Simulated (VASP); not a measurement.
# Li2NbO3 (R-3m) in VASP: single point with PBE

Aim: the single point of Li2NbO3 with PBE.

All numbers are computed with VASP 6.6.1; they aren't measurements. Logs are shortened: lines on timing, memory, paths and dates and some standing lists are left out, and cuts for length are marked.

### Step 1. The cell of the first run

Symmetry: R-3m, No. 166, trigonal system. Conventional cell: a = 5.439 Å, b = 5.439 Å, c = 7.881 Å, α = 90.00°, β = 90.00°, γ = 120.00°. Li (site symmetry 3m) has 3 O at 1.98 Å and 1 Nb at 2.52 Å within 2.6 Å. Within 2.7 Å of Nb (site symmetry -3m) lie 6 O at 2.05 Å and 2 Li at 2.52 Å. O (site symmetry 2/m) has 2 Li at 1.98 Å and 2 Nb at 2.05 Å within 2.6 Å.

### Step 2. Single point, PBE, collinear spin, zero start

INCAR reads:

```
PREC = Accurate ; ENCUT = 520
EDIFF = 1E-6 ; ISMEAR = 0
SIGMA = 0.1 ; LREAL = F
LASPH = T ; NELM = 150
ALGO = Normal ; ISIF = 2
LWAVE = F ; LCHARG = F
ISPIN = 2 ; MAGMOM = 0 0 0 0 0 0
LORBIT = 11 ; LMAXMIX = 4
GGA = PE ; NBANDS = 32
```

KPOINTS reads:

```
Automatic mesh
0
Gamma
  6 6 6
```

POSCAR reads:

```
Li2NbO3
1.0
    2.7194428024      1.5700710340      2.6271213632
   -2.7194428024      1.5700710340      2.6271213632
    0.0000000000     -3.1401420680      2.6271213632
Li Nb O
2 1 3
Direct
    0.1798527492      0.1798527492      0.1798527492
    0.8201472508      0.8201472508      0.8201472508
    0.5000000000      0.5000000000      0.5000000000
    0.5000000000      0.0000000000      0.5000000000
    0.0000000000      0.5000000000      0.5000000000
    0.5000000000      0.5000000000      0.0000000000
```

Potentials or basis: VASP PAW PBE potentials, release 64 (Li_sv, Nb_sv, O).

The run is started by

```bash
cat potpaw_PBE.64/Li_sv/POTCAR potpaw_PBE.64/Nb_sv/POTCAR potpaw_PBE.64/O/POTCAR > POTCAR
mpirun -np 1 vasp_std > vasp.out
```

OUTCAR:

```text
PREC = Accurate
   ENCUT = 520
   EDIFF = 1E-6
   ISMEAR = 0
   LREAL = F
   LASPH = T
   NELM = 150
   ISIF = 2
   ISPIN = 2
   LORBIT = 11
   GGA = PE

 ion  position               nearest neighbor table
   1  0.180  0.180  0.180-   6 1.98   5 1.98   4 1.98   3 2.52
   2  0.820  0.820  0.820-   6 1.98   5 1.98   4 1.98   3 2.52
   3  0.500  0.500  0.500-   6 2.05   6 2.05   4 2.05   5 2.05   4 2.05   5 2.05   1 2.52   2 2.52

   4  0.500  0.000  0.500-   1 1.98   2 1.98   3 2.05   3 2.05
   5  0.000  0.500  0.500-   1 1.98   2 1.98   3 2.05   3 2.05
   6  0.500  0.500  0.000-   1 1.98   2 1.98   3 2.05   3 2.05

  LATTYP: Found a trigonal (rhomboedric) cell.
 ALAT       =     4.0941737707
 COS(alpha) =     0.1176166392

  Lattice vectors:

 A1 = (   2.7194428024,   1.5700710340,   2.6271213632)
 A2 = (  -2.7194428024,   1.5700710340,   2.6271213632)
 A3 = (   0.0000000000,  -3.1401420680,   2.6271213632)

Analysis of symmetry for initial positions (statically):
=====================================================================
 Subroutine PRICEL returns:
 Original cell was already a primitive cell.

 Routine SETGRP: Setting up the symmetry group for a
 trigonal (rhombohedral) supercell.

 Subroutine GETGRP returns: Found 12 space group operations
 (whereof 12 operations were pure point group operations)
 out of a pool of 12 trial point group operations.

The static configuration has the point symmetry D_3d.

Analysis of symmetry for dynamics (positions and initial velocities):
=====================================================================
 Subroutine PRICEL returns:
 Original cell was already a primitive cell.

 Routine SETGRP: Setting up the symmetry group for a
 trigonal (rhombohedral) supercell.

 Subroutine GETGRP returns: Found 12 space group operations
 (whereof 12 operations were pure point group operations)
 out of a pool of 12 trial point group operations.

The dynamic configuration has the point symmetry D_3d.

Analysis of structural, dynamic, and magnetic symmetry:
=====================================================================
 Subroutine PRICEL returns:
 Original cell was already a primitive cell.

 Routine SETGRP: Setting up the symmetry group for a
 trigonal (rhombohedral) supercell.

 Subroutine GETGRP returns: Found 12 space group operations
 (whereof 12 operations were pure point group operations)
 out of a pool of 12 trial point group operations.

The overall configuration has the point symmetry D_3d.

 Subroutine INISYM returns: Found 12 space group operations
 (whereof 12 operations are pure point group operations),
 and found     1 'primitive' translations

----------------------------------------------------------------------------------------

                                     Primitive cell

  volume of cell :      67.3024

  direct lattice vectors                    reciprocal lattice vectors
     2.719442802  1.570071034  2.627121363     0.183861194  0.106152310  0.126881589
    -2.719442802  1.570071034  2.627121363    -0.183861194  0.106152310  0.126881589
     0.000000000 -3.140142068  2.627121363     0.000000000 -0.212304619  0.126881589

  length of vectors
     4.094173771  4.094173771  4.094173771     0.247330122  0.247330122  0.247330122

  position of ions in fractional coordinates (direct lattice)
     0.179852749  0.179852749  0.179852749
     0.820147251  0.820147251  0.820147251
     0.500000000  0.500000000  0.500000000
     0.500000000  1.000000000  0.500000000
     1.000000000  0.500000000  0.500000000
     0.500000000  0.500000000  1.000000000

  ion indices of the primitive-cell ions
   primitive index   ion index
                 1           1
                 2           2
                 3           3
                 4           4
                 5           5
                 6           6

[... 28 lines left out ...]
  0.000000  0.000000  0.000000      1.000000
  0.166667  0.000000 -0.000000      6.000000
  0.333333  0.000000  0.000000      6.000000
  0.500000  0.000000  0.000000      3.000000
  0.166667  0.166667 -0.000000      6.000000
  0.333333  0.166667  0.000000     12.000000
[... 16 lines left out ...]
  0.500000  0.500000  0.166667      6.000000
 -0.333333  0.500000  0.166667     12.000000
 [... further k-points ...]
   k-points           NKPTS =     32   k-points in BZ     NKDIM =     32   number of bands    NBANDS=     32
   number of dos      NEDOS =    301   number of ions     NIONS =      6
   total plane-waves  NPLWV =  27000
   dimension x,y,z NGX =    30 NGY =   30 NGZ =   30
   dimension x,y,z NGXF=    60 NGYF=   60 NGZF=   60
   ions per type =               2   1   3
   NGX,Y,Z   is equivalent  to a cutoff of  12.18, 12.18, 12.18 a.u.
   NGXF,Y,Z  is equivalent  to a cutoff of  24.36, 24.36, 24.36 a.u.
 SYSTEM =  unknown system
   PREC   = accura    normal or accurate (medium, high low for compatibility)
   ISTART =      0    job   : 0-new  1-cont  2-samecut
   ICHARG =      2    charge: 1-file 2-atom 10-const
   ISPIN  =      2    spin polarized calculation?
   LNONCOLLINEAR =      F non collinear calculations
   LSORBIT =      F    spin-orbit coupling
   LASPH  =      T    aspherical Exc in radial PAW
   ENCUT  =  520.0 eV  38.22 Ry    6.18 a.u.   7.61  7.61  7.61*2*pi/ulx,y,z
   NELM   =    150;   NELMIN=  2; NELMDL= -5     # of ELM steps
   EDIFF  = 0.1E-05   stopping-criterion for ELM
   LREAL  =      F    real-space projection
   EDIFFG = 0.1E-04   stopping-criterion for IOM
   NSW    =      0    number of steps for IOM
   IBRION =     -1    ionic relax: 0-MD 1-quasi-New 2-CG
   NFREE  =      0    steps in history (QN), initial steepest desc. (CG)
   ISIF   =      2    stress and relaxation
   ISYM   =      2    0-nonsym 1-usesym 2-fastsym
   POTIM  = 0.5000    time-step for ionic-motion
   TEBEG  =    0.0;   TEEND  =   0.0 temperature during run
   PSTRESS=    0.0 pullay stress
   NELECT =      37.0000    total number of electrons
   NUPDOWN=      -1.0000    fix difference up-down
   EMIN   =  10.00;   EMAX   =-10.00  energy-range for DOS
   EFERMI =   0.00;   METHOD = LEGACY
   ISMEAR =     0;   SIGMA  =   0.10  broadening in eV -4-tet -1-fermi 0-gaus
   EFERMI_NEDOS =   21; number of points for ismear=-14 and -15
   IALGO  =     38    algorithm
   IMIX   =      4    mixing-type and parameters
     AMIX     =   0.40;   BMIX     =  1.00
     AMIX_MAG =   1.60;   BMIX_MAG =  1.00
  volume/ion in A,a.u.               =      11.22        75.70
  Fermi-wavevector in a.u.,A,eV,Ry     =   1.341112  2.534335 24.471203  1.798583
  Thomas-Fermi vector in A             =   2.469372
   LORBIT       =     11    0 simple, 1 ext, 2 COOP (PROOUT), +10 PAW based schemes
   GGA     = PE    functional components
   LHFCALC =     F    Hartree Fock is set to
   AEXX    =    0.0000 exact exchange contribution
   IVDW    =     0    specifies the selected vdW correction
   LEPSILON=     F    determine dielectric tensor
   LRPA    =     F    only Hartree local field effects (RPA)
 spin polarized calculation
 Gauss-broadening in eV      SIGMA  =   0.10
  energy-cutoff  :      520.00
  volume of cell :       67.30
 maximum number of plane-waves:      1822
   NGX = 15   NGY = 15   NGZ = 15

 number of electron      36.9999964 magnetization       0.0000142

 number of electron      36.9999964 magnetization      -0.0000009

 Free energy of the ion-electron system (eV)
  ---------------------------------------------------
  ext. energy  EPLUGINS =         0.00000000
  ---------------------------------------------------
  free energy    TOTEN  =       -41.79402016 eV

  energy without entropy =      -41.78783407  energy(sigma->0) =      -41.79092711

 E-fermi :   6.3080     XC(G=0): -10.0307

 val. band max:        6.2876359250   @ k =  -0.1667   0.3333   0.1667
 cond. band min:       6.3791838514   @ k =  -0.1667   0.1667   0.0000
 fundamental gap:      0.0915479264
 Fermi energy:         6.3080295513

 spin component 1

 k-point     1 :       0.0000    0.0000    0.0000
  band No.  band energies     occupation
      1     -50.4601      1.00000
      2     -40.8244      1.00000
      3     -40.8106      1.00000
      4     -26.6110      1.00000
      5     -26.5641      1.00000
      6     -26.5641      1.00000
[... 781 lines left out ...]
     29      17.0948      0.00000
     30      17.2541      0.00000

 [... further k-points ...]

 spin component 2

 k-point     1 :       0.0000    0.0000    0.0000
  band No.  band energies     occupation
      1     -50.4601      1.00000
      2     -40.8244      1.00000
      3     -40.8106      1.00000
      4     -26.6110      1.00000
      5     -26.5641      1.00000
      6     -26.5641      1.00000
[... 781 lines left out ...]
     29      17.0948      0.00000
     30      17.2541      0.00000

 [... further k-points ...]

 [bands above 30 left out]

------------------------ aborting loop because EDIFF is reached ----------------------------------------

  FORCE on cell =-STRESS in cart. coord.  units (eV):
  Direction    XX          YY          ZZ          XY          YZ          ZX
  --------------------------------------------------------------------------------------
  -------------------------------------------------------------------------------------
  Total       -0.0978964     -0.0978964     -0.1109318      0.0000000      0.0000000      0.0000000
  in kB       -2.3304859     -2.3304859     -2.6408032      0.0000000      0.0000000      0.0000000
  external PRESSURE =      -2.4339250 kB  Pullay stress =       0.0000000 kB

 VOLUME and BASIS-vectors are now :
 -----------------------------------------------------------------------------
  energy-cutoff  :      520.00
  volume of cell :       67.30
      direct lattice vectors                 reciprocal lattice vectors
     2.719442802  1.570071034  2.627121363     0.183861194  0.106152310  0.126881589
    -2.719442802  1.570071034  2.627121363    -0.183861194  0.106152310  0.126881589
     0.000000000 -3.140142068  2.627121363     0.000000000 -0.212304619  0.126881589

 POSITION                                       TOTAL-FORCE (eV/Angst)
 -----------------------------------------------------------------------------------
      0.00000      0.00000      1.41748        -0.000000      0.000000     -0.019423
      0.00000      0.00000      6.46388        -0.000000     -0.000000      0.019423
      0.00000      0.00000      3.94068        -0.000000      0.000000      0.000000
      1.35972     -0.78504      2.62712        -0.000000      0.000000     -0.000000
     -1.35972     -0.78504      2.62712        -0.000000      0.000000      0.000000
      0.00000      1.57007      2.62712         0.000000      0.000000      0.000000
 -----------------------------------------------------------------------------------
    total drift:                               -0.000000      0.000000      0.000000

  FREE ENERGIE OF THE ION-ELECTRON SYSTEM (eV)
  ---------------------------------------------------
  free  energy   TOTEN  =       -41.7940201579 eV

  energy  without entropy=      -41.7878340675  energy(sigma->0) =      -41.79092711

 total charge

# of ion       s       p       d       tot
------------------------------------------
    1        2.018   0.059   0.000   2.077
    2        2.018   0.059   0.000   2.077
    3        2.177   6.099   2.181  10.457
    4        1.560   3.489   0.000   5.049
    5        1.560   3.489   0.000   5.049
    6        1.560   3.489   0.000   5.049
--------------------------------------------------
tot         10.895  16.682   2.181  29.758

 magnetization (x)

# of ion       s       p       d       tot
------------------------------------------
    1        0.000   0.000   0.000   0.000
    2        0.000   0.000   0.000   0.000
    3       -0.000  -0.000  -0.000  -0.000
    4        0.000   0.000   0.000   0.000
    5        0.000   0.000   0.000   0.000
    6        0.000   0.000   0.000   0.000
--------------------------------------------------
tot          0.000   0.000  -0.000   0.000
```

Wall time 2.2 min (1 thread of Intel Xeon Platinum 8259CL at 2.50GHz (Skylake/Cascade Lake), shared host); peak memory 0.25 GiB.

What came out:

```
Free energy                                           : -41.7940 eV
Largest force                                         : 0.019 eV/Å
Net moment                                            : 0.00 μB per cell
Valence electrons inside the program's atomic spheres : Li 2.08; Nb 10.46; O 5.05
```

Forces in eV/Å, atoms in the order of the input:
```
Li   0.000  0.000 -0.019
Li   0.000  0.000  0.019
Nb   0.000  0.000  0.000
O    0.000  0.000  0.000
O    0.000  0.000  0.000
O    0.000  0.000  0.000
```

Levels at points of the mesh, in eV from the Fermi level:
Spin up:
```tsv
k point	band 16	band 17	band 18	band 19	band 20	band 21
(0.00, 0.00, 0.00)	-3.55	-3.55	-3.41	-1.66	-0.80	-0.80
(0.50, 0.00, 0.00)	-4.55	-4.10	-3.49	-0.88	1.22	1.40
(0.50, 0.50, 0.00)	-4.79	-4.51	-3.17	1.31	1.45	2.43
(0.50, 0.50, 0.50)	-3.32	-3.32	-2.85	1.96	2.44	2.44
```
Spin down:
```
           k point  band 14  band 15  band 16  band 17  band 18  band 19  band 20  band 21  band 22  band 23
(0.00, 0.00, 0.00)    -4.72    -4.03    -3.55    -3.55    -3.41    -1.66    -0.80    -0.80     1.30     2.69
(0.50, 0.00, 0.00)    -5.35    -5.09    -4.55    -4.10    -3.49    -0.88     1.22     1.40     2.39     2.75
(0.50, 0.50, 0.00)    -5.47    -5.23    -4.79    -4.51    -3.17     1.31     1.45     2.43     3.02     3.89
(0.50, 0.50, 0.50)    -7.23    -7.11    -3.32    -3.32    -2.85     1.96     2.44     2.44     2.61     6.97
```

Caveat: the cutoff is under 1.25 times the usual one of these potentials, so pressure, stress and relaxed cells hold a basis-set (Pulay) error.
